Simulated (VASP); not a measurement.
# Al (P6/mmm) in VASP: a series of runs

Runs on Al. Level: r2SCAN. Tasks: single point.

Everything below comes from runs of VASP 6.6.1. Logs are shortened: lines on timing, memory, paths and dates and some standing lists are left out, and cuts for length are marked.

## 1. The cell of the first run

Symmetry: P6/mmm, No. 191, hexagonal system. The conventional cell has a = 4.517 Å, b = 4.517 Å, c = 2.801 Å, α = 90.00°, β = 90.00°, γ = 120.00°. Al (site symmetry 6/mmm) has 14 Al at 2.80 to 2.96 Å within 3.7 Å. Al (site symmetry -6m2) has 11 Al at 2.61 to 2.96 Å within 3.4 Å.

This isn't the form of Al at room conditions, which is fcc.

## 2. Single point, r2SCAN

Contents of POSCAR:

```
Al
1.0
    4.5169641197      0.0000000000      0.0000000000
   -2.2584820599      3.9118056756      0.0000000000
    0.0000000000      0.0000000000      2.8013412270
Al
3
Direct
    1.0000000000      1.0000000000      0.0000000000
    0.3333333333      0.6666666667      0.5000000000
    0.6666666667      0.3333333333      0.5000000000
```

Contents of INCAR.step1:

```
PREC = Accurate
ENCUT = 520
ISMEAR = -1
SIGMA = 0.1
LREAL = F
LASPH = T
NELM = 60
NBANDS = 12
GGA = PE
ALGO = Normal
EDIFF = 1E-4
LWAVE = T
LCHARG = F
```

Contents of INCAR.step2:

```
PREC = Accurate
ENCUT = 520
EDIFF = 1E-6
ISMEAR = -1
SIGMA = 0.1
LREAL = F
LASPH = T
NELM = 60
ALGO = Normal
ISIF = 2
LWAVE = F
LCHARG = F
METAGGA = R2SCAN
LMIXTAU = T
NBANDS = 12
ISTART = 1
```

Contents of KPOINTS:

```
Automatic mesh
0
Gamma
  8 8 11
```

Potentials or basis: VASP PAW PBE potentials, release 64 (Al).

Command:

```
> cat potpaw_PBE.64/Al/POTCAR > POTCAR
> cp INCAR.step1 INCAR
> mpirun -np 1 vasp_std > vasp.out
> cp INCAR.step2 INCAR
> mpirun -np 1 vasp_std > vasp.out
```

OUTCAR:

```text
PREC = Accurate
   ENCUT = 520
   EDIFF = 1E-6
   ISMEAR = -1
   LREAL = F
   LASPH = T
   NELM = 60
   ISIF = 2
   METAGGA = R2SCAN
   ISTART = 1

 ion  position               nearest neighbor table
   1  0.000  0.000  0.000-   2 2.96   3 2.96   2 2.96   3 2.96   2 2.96   2 2.96   3 2.96   3 2.96
                             3 2.96   3 2.96   2 2.96   2 2.96
   2  0.333  0.667  0.500-   3 2.61   3 2.61   3 2.61   1 2.96   1 2.96   1 2.96   1 2.96   1 2.96
                             1 2.96
   3  0.667  0.333  0.500-   2 2.61   2 2.61   2 2.61   1 2.96   1 2.96   1 2.96   1 2.96   1 2.96
                             1 2.96

  LATTYP: Found a hexagonal cell.
 ALAT       =     4.5169641197
 C/A-ratio  =     0.6201823067

  Lattice vectors:

 A1 = (   4.5169641197,   0.0000000000,   0.0000000000)
 A2 = (  -2.2584820599,   3.9118056756,   0.0000000000)
 A3 = (   0.0000000000,   0.0000000000,   2.8013412270)

Analysis of symmetry for initial positions (statically):
=====================================================================
 Subroutine PRICEL returns:
 Original cell was already a primitive cell.

 Routine SETGRP: Setting up the symmetry group for a
 hexagonal supercell.

 Subroutine GETGRP returns: Found 24 space group operations
 (whereof 24 operations were pure point group operations)
 out of a pool of 24 trial point group operations.

The static configuration has the point symmetry D_6h.

Analysis of symmetry for dynamics (positions and initial velocities):
=====================================================================
 Subroutine PRICEL returns:
 Original cell was already a primitive cell.

 Routine SETGRP: Setting up the symmetry group for a
 hexagonal supercell.

 Subroutine GETGRP returns: Found 24 space group operations
 (whereof 24 operations were pure point group operations)
 out of a pool of 24 trial point group operations.

The dynamic configuration has the point symmetry D_6h.

 Subroutine INISYM returns: Found 24 space group operations
 (whereof 24 operations are pure point group operations),
 and found     1 'primitive' translations

----------------------------------------------------------------------------------------

                                     Primitive cell

  volume of cell :      49.4983

  direct lattice vectors                    reciprocal lattice vectors
     4.516964120  0.000000000  0.000000000     0.221387634  0.127818210  0.000000000
[... 97 lines left out ...]
   TEBEG  =    0.0;   TEEND  =   0.0 temperature during run
   PSTRESS=    0.0 pullay stress
   NELECT =       9.0000    total number of electrons
   NUPDOWN=      -1.0000    fix difference up-down
   EMIN   =  10.00;   EMAX   =-10.00  energy-range for DOS
   EFERMI =   0.00;   METHOD = LEGACY
   ISMEAR =    -1;   SIGMA  =   0.10  broadening in eV -4-tet -1-fermi 0-gaus
   EFERMI_NEDOS =   21; number of points for ismear=-14 and -15
   IALGO  =     38    algorithm
   IMIX   =      4    mixing-type and parameters
     AMIX     =   0.40;   BMIX     =  1.00
     AMIX_MAG =   1.60;   BMIX_MAG =  1.00
  volume/ion in A,a.u.               =      16.50       111.34
  Fermi-wavevector in a.u.,A,eV,Ry     =   0.927454  1.752634 11.703335  0.860171
  Thomas-Fermi vector in A             =   2.053525
   LORBIT       =      0    0 simple, 1 ext, 2 COOP (PROOUT), +10 PAW based schemes
   METAGGA = R2SCAN    functional components
   LHFCALC =     F    Hartree Fock is set to
   AEXX    =    0.0000 exact exchange contribution
   IVDW    =     0    specifies the selected vdW correction
   LEPSILON=     F    determine dielectric tensor
   LRPA    =     F    only Hartree local field effects (RPA)
 non-spin polarized calculation
  energy-cutoff  :      520.00
  volume of cell :       49.50
 maximum number of plane-waves:      1354
 NGX is ok and might be reduce to    36
   NGX = 17   NGY = 17   NGZ = 11

 number of electron       9.0000000 magnetization

 Free energy of the ion-electron system (eV)
  ---------------------------------------------------
  ext. energy  EPLUGINS =         0.00000000
  ---------------------------------------------------
  free energy    TOTEN  =       -19.79338303 eV

  energy without entropy =      -19.74737142  energy(sigma->0) =      -19.77037722

 E-fermi :   8.0708     XC(G=0): -10.9174

 val. band max:        8.0583114155   @ k =   0.2500   0.2500   0.0909
 cond. band min:       8.0917852409   @ k =   0.1250   0.1250   0.2727
 fundamental gap:      0.0334738254
 Fermi energy:         8.0708484247

 k-point     1 :       0.0000    0.0000    0.0000
  band No.  band energies     occupation
      1      -3.8426      2.00000
      2       5.6705      2.00000
      3       5.6705      2.00000
      4       5.7786      2.00000
      5       5.7786      2.00000
      6       7.0420      1.99993
      7       7.1778      1.99974
      8      14.8512      0.00000
      9      15.8288      0.00000
     10      22.6253      0.00000
     11      22.8434      0.00000
     12      22.8434      0.00000
[... 331 lines left out ...]
 k-point    24 :       0.3750   -0.0000    0.1818
  band No.  band energies     occupation
      1      -1.7467      2.00000
      2       0.7670      2.00000
      3       4.0928      2.00000
      4       4.8900      2.00000
      5      10.3912      0.00000
      6      11.2628      0.00000
      7      11.9430      0.00000
      8      12.9983      0.00000
      9      15.3655      0.00000
     10      15.6083      0.00000
     11      16.2958      0.00000
     12      16.6774      0.00000

 [... further k-points ...]

------------------------ aborting loop because EDIFF is reached ----------------------------------------

  FORCE on cell =-STRESS in cart. coord.  units (eV):
  Direction    XX          YY          ZZ          XY          YZ          ZX
  --------------------------------------------------------------------------------------
  -------------------------------------------------------------------------------------
  Total       -0.0870914     -0.0870914     -0.0983833      0.0000000      0.0000000      0.0000000
  in kB       -2.8190070     -2.8190070     -3.1845047      0.0000000      0.0000000      0.0000000
  external PRESSURE =      -2.9408396 kB  Pullay stress =       0.0000000 kB

 VOLUME and BASIS-vectors are now :
 -----------------------------------------------------------------------------
  energy-cutoff  :      520.00
  volume of cell :       49.50
      direct lattice vectors                 reciprocal lattice vectors
     4.516964120  0.000000000  0.000000000     0.221387634  0.127818210  0.000000000
    -2.258482060  3.911805676  0.000000000     0.000000000  0.255636420  0.000000000
     0.000000000  0.000000000  2.801341227     0.000000000  0.000000000  0.356971864

 POSITION                                       TOTAL-FORCE (eV/Angst)
 -----------------------------------------------------------------------------------
      0.00000      0.00000      0.00000         0.000000      0.000000      0.000000
     -0.00000      2.60787      1.40067         0.000000      0.000000      0.000000
      2.25848      1.30394      1.40067        -0.000000      0.000000     -0.000000
 -----------------------------------------------------------------------------------
    total drift:                               -0.000000     -0.000000     -0.000000

  FREE ENERGIE OF THE ION-ELECTRON SYSTEM (eV)
  ---------------------------------------------------
  free  energy   TOTEN  =       -19.7933830287 eV

  energy  without entropy=      -19.7473714155  energy(sigma->0) =      -19.77037722
```

OUTCAR.step1:

```text
PREC = Accurate
   ENCUT = 520
   ISMEAR = -1
   LREAL = F
   LASPH = T
[... 588 lines left out ...]
      0.00000      0.00000      0.00000         0.000000      0.000000      0.000000
     -0.00000      2.60787      1.40067        -0.000000      0.000000     -0.000000
      2.25848      1.30394      1.40067         0.000000     -0.000000      0.000000
 -----------------------------------------------------------------------------------
    total drift:                               -0.000000      0.000000     -0.000000

  FREE ENERGIE OF THE ION-ELECTRON SYSTEM (eV)
  ---------------------------------------------------
  free  energy   TOTEN  =       -10.8824814890 eV

  energy  without entropy=      -10.8340144692  energy(sigma->0) =      -10.85824798
```

OSZICAR.step1:

```text
N       E                     dE             d eps       ncg     rms          rms(c)
DAV:   1     0.298286221901E+01    0.29829E+01   -0.29845E+03  1448   0.529E+02
DAV:   2    -0.105531872241E+02   -0.13536E+02   -0.12915E+02  1828   0.754E+01
DAV:   3    -0.109607972755E+02   -0.40761E+00   -0.40395E+00  1900   0.103E+01
DAV:   4    -0.109633258233E+02   -0.25285E-02   -0.25280E-02  1696   0.103E+00
DAV:   5    -0.109633539014E+02   -0.28078E-04   -0.28078E-04  1780   0.110E-01    0.224E+00
DAV:   6    -0.109136826039E+02    0.49671E-01   -0.15386E-02  1716   0.534E-01    0.131E+00
DAV:   7    -0.108829863096E+02    0.30696E-01   -0.23250E-02  1688   0.696E-01    0.197E-01
DAV:   8    -0.108825260759E+02    0.46023E-03   -0.12689E-03  1708   0.167E-01    0.119E-01
DAV:   9    -0.108824814890E+02    0.44587E-04   -0.65299E-05  1000   0.437E-02
   1 F= -.10882481E+02 E0= -.10858248E+02  d E =-.484670E-01
```

Run time: 92 s. Hardware: 1 thread of Intel Xeon 8259CL, shared host; peak memory 0.18 GiB.

What came out:

```
Free energy            : -19.7934 eV
Pressure               : -0.3 GPa
Band gap on the k mesh : zero (an odd number of electrons rules out a gap without spin polarisation)
```

Levels at points of the mesh, in eV from the Fermi level:
| k point | band 1 | band 2 | band 3 | band 4 | band 5 | band 6 | band 7 | band 8 |
| --- | --- | --- | --- | --- | --- | --- | --- | --- |
| (0.00, 0.00, 0.00) | -11.91 | -2.40 | -2.40 | -2.29 | -2.29 | -1.03 | -0.89 | 6.78 |
| (0.50, 0.00, 0.00) | -9.38 | -9.35 | -4.74 | -3.97 | 4.70 | 4.98 | 5.49 | 5.59 |

Caveat: the PAW data sets were made with another functional, which shifts forces and pressure a little.

## 3. Single point, r2SCAN (14.52 Å³/atom)

This run uses another cell than the first one, of 14.52 Å³/atom.

Contents of POSCAR:

```
Al
1.0
    4.3285343154      0.0000000000      0.0000000000
   -2.1642671577      3.7486206783      0.0000000000
    0.0000000000      0.0000000000      2.6844803963
Al
3
Direct
    1.0000000000      1.0000000000      0.0000000000
    0.3333333333      0.6666666667      0.5000000000
    0.6666666667      0.3333333333      0.5000000000
```

Contents of INCAR.step1:

```
PREC = Accurate ; ENCUT = 520
ISMEAR = -1 ; SIGMA = 0.1
LREAL = False ; LASPH = True
NELM = 60 ; NBANDS = 12
GGA = PE ; ALGO = Normal
EDIFF = 1E-4 ; LWAVE = True
LCHARG = False
```

Contents of INCAR.step2:

```
PREC = Accurate ; ENCUT = 520
EDIFF = 1E-7 ; ISMEAR = -1
SIGMA = 0.1 ; LREAL = False
LASPH = True ; NELM = 60
ALGO = Normal ; ISIF = 2
LWAVE = False ; LCHARG = True
METAGGA = R2SCAN ; LMIXTAU = True
LELF = True ; LVHAR = True
NBANDS = 12 ; ISTART = 1
```

Contents of KPOINTS:

```
regular mesh
0
Gamma
  9 9 13
```

Potentials or basis: VASP PAW PBE potentials, release 64 (Al).

Command:

```
> cat potpaw_PBE.64/Al/POTCAR > POTCAR
> cp INCAR.step1 INCAR
> mpirun -np 1 vasp_std > vasp.out
> cp INCAR.step2 INCAR
> mpirun -np 1 vasp_std > vasp.out
```

OUTCAR:

```text
PREC = Accurate
   ENCUT = 520
   EDIFF = 1E-7
   ISMEAR = -1
   LREAL = False
   LASPH = True
   NELM = 60
   ISIF = 2
   METAGGA = R2SCAN
   ISTART = 1

 ion  position               nearest neighbor table
   1  0.000  0.000  0.000-   2 2.84   3 2.84   2 2.84   3 2.84   3 2.84   3 2.84   2 2.84   2 2.84
                             3 2.84   3 2.84   2 2.84   2 2.84
   2  0.333  0.667  0.500-   3 2.50   3 2.50   3 2.50   1 2.84   1 2.84   1 2.84   1 2.84   1 2.84
                             1 2.84
   3  0.667  0.333  0.500-   2 2.50   2 2.50   2 2.50   1 2.84   1 2.84   1 2.84   1 2.84   1 2.84
                             1 2.84

[... 558 lines left out ...]
  --------------------------------------------------------------------------------------
  -------------------------------------------------------------------------------------
  Total        4.0224913      4.0224913      2.6957827      0.0000000      0.0000000      0.0000000
  in kB      147.9561743    147.9561743     99.1568846      0.0000000      0.0000000      0.0000000
  external PRESSURE =     131.6897444 kB  Pullay stress =       0.0000000 kB

 VOLUME and BASIS-vectors are now :
 -----------------------------------------------------------------------------
  energy-cutoff  :      520.00
  volume of cell :       43.56
      direct lattice vectors                 reciprocal lattice vectors
     4.328534315  0.000000000  0.000000000     0.231025083  0.133382394  0.000000000
    -2.164267158  3.748620678  0.000000000     0.000000000  0.266764788  0.000000000
     0.000000000  0.000000000  2.684480396     0.000000000  0.000000000  0.372511567

 POSITION                                       TOTAL-FORCE (eV/Angst)
 -----------------------------------------------------------------------------------
      0.00000      0.00000      0.00000         0.000000      0.000000      0.000000
     -0.00000      2.49908      1.34224         0.000000      0.000000     -0.000000
      2.16427      1.24954      1.34224        -0.000000      0.000000      0.000000
 -----------------------------------------------------------------------------------
    total drift:                               -0.000000      0.000000      0.000000

  FREE ENERGIE OF THE ION-ELECTRON SYSTEM (eV)
  ---------------------------------------------------
  free  energy   TOTEN  =       -19.5850190850 eV

  energy  without entropy=      -19.5491284570  energy(sigma->0) =      -19.56707377
```

OSZICAR.step1:

```text
N       E                     dE             d eps       ncg     rms          rms(c)
DAV:   1     0.451395110765E+01    0.45140E+01   -0.31025E+03  2032   0.542E+02
DAV:   2    -0.101919290909E+02   -0.14706E+02   -0.14054E+02  2568   0.798E+01
DAV:   3    -0.106380198002E+02   -0.44609E+00   -0.44147E+00  2628   0.108E+01
DAV:   4    -0.106406138484E+02   -0.25940E-02   -0.25936E-02  2304   0.103E+00
DAV:   5    -0.106406412734E+02   -0.27425E-04   -0.27424E-04  2508   0.108E-01    0.267E+00
DAV:   6    -0.105815182188E+02    0.59123E-01   -0.13283E-02  2368   0.506E-01    0.156E+00
DAV:   7    -0.105445320441E+02    0.36986E-01   -0.21810E-02  2284   0.676E-01    0.226E-01
DAV:   8    -0.105441247819E+02    0.40726E-03   -0.11494E-03  2392   0.167E-01    0.130E-01
DAV:   9    -0.105440560294E+02    0.68753E-04   -0.66951E-05  1404   0.437E-02
   1 F= -.10544056E+02 E0= -.10524511E+02  d E =-.390910E-01
```

Wall time 2.5 min (1 thread of Intel Xeon 8259CL, shared host); peak memory 0.17 GiB.

Results:

- Free energy: -19.5850 eV
- Pressure: 13.2 GPa
- Band gap on the k mesh: zero (an odd number of electrons rules out a gap without spin polarisation)

Caveat: the cell stands under pressure; the PAW data sets were made with another functional, which shifts forces and pressure a little.

## 4. Single point, r2SCAN (15.18 Å³/atom)

This run uses another cell than the first one, of 15.18 Å³/atom.

Contents of POSCAR:

```
Al
1.0
    4.3931488313      0.0000000000      0.0000000000
   -2.1965744156      3.8045784905      0.0000000000
    0.0000000000      0.0000000000      2.7245531758
Al
3
Direct
    1.0000000000      1.0000000000      0.0000000000
    0.3333333333      0.6666666667      0.5000000000
    0.6666666667      0.3333333333      0.5000000000
```

Contents of INCAR.step1:

```
  ALGO = Normal
  EDIFF = 1E-4
  ENCUT = 520
  GGA = PE
  ISMEAR = -1
  LASPH = True
  LCHARG = False
  LREAL = False
  LWAVE = True
  NBANDS = 12
  NELM = 80
  PREC = Accurate
  SIGMA = 0.1
```

Contents of INCAR.step2:

```
  ALGO = Normal
  EDIFF = 1E-6
  ENCUT = 520
  ISIF = 2
  ISMEAR = -1
  ISTART = 1
  LASPH = True
  LCHARG = False
  LMIXTAU = True
  LREAL = False
  LWAVE = False
  METAGGA = R2SCAN
  NBANDS = 12
  NELM = 80
  PREC = Accurate
  SIGMA = 0.1
```

Contents of KPOINTS:

```
k-points
0
Gamma
  9 9 13
```

Command:

```
> cat potpaw_PBE.64/Al/POTCAR > POTCAR
> cp INCAR.step1 INCAR
> mpirun -np 1 vasp_std > vasp.out
> cp INCAR.step2 INCAR
> mpirun -np 1 vasp_std > vasp.out
```

It took 3.1 min on 1 thread of Intel Xeon 8259CL, shared host; peak memory 0.18 GiB.

Results (log left out):

```
Free energy            : -19.7123 eV
Pressure               : 7.6 GPa
Band gap on the k mesh : zero (an odd number of electrons rules out a gap without spin polarisation)
```

Stress tensor (GPa, compression positive):
```
9.01 0.00 0.00
0.00 9.01 0.00
0.00 0.00 4.90
```

Levels at points of the mesh, in eV from the Fermi level:
```csv
k point,band 2,band 3,band 4,band 5,band 6,band 7
"(0.00, 0.00, 0.00)",-2.57,-2.57,-2.46,-2.46,-0.80,-0.64
```

Caveat: the cell stands under pressure; the PAW data sets were made with another functional, which shifts forces and pressure a little.

(Part 1 of 2 ends here.)

The gap in the log of VASP goes by the Fermi energy; the results here count the filled bands.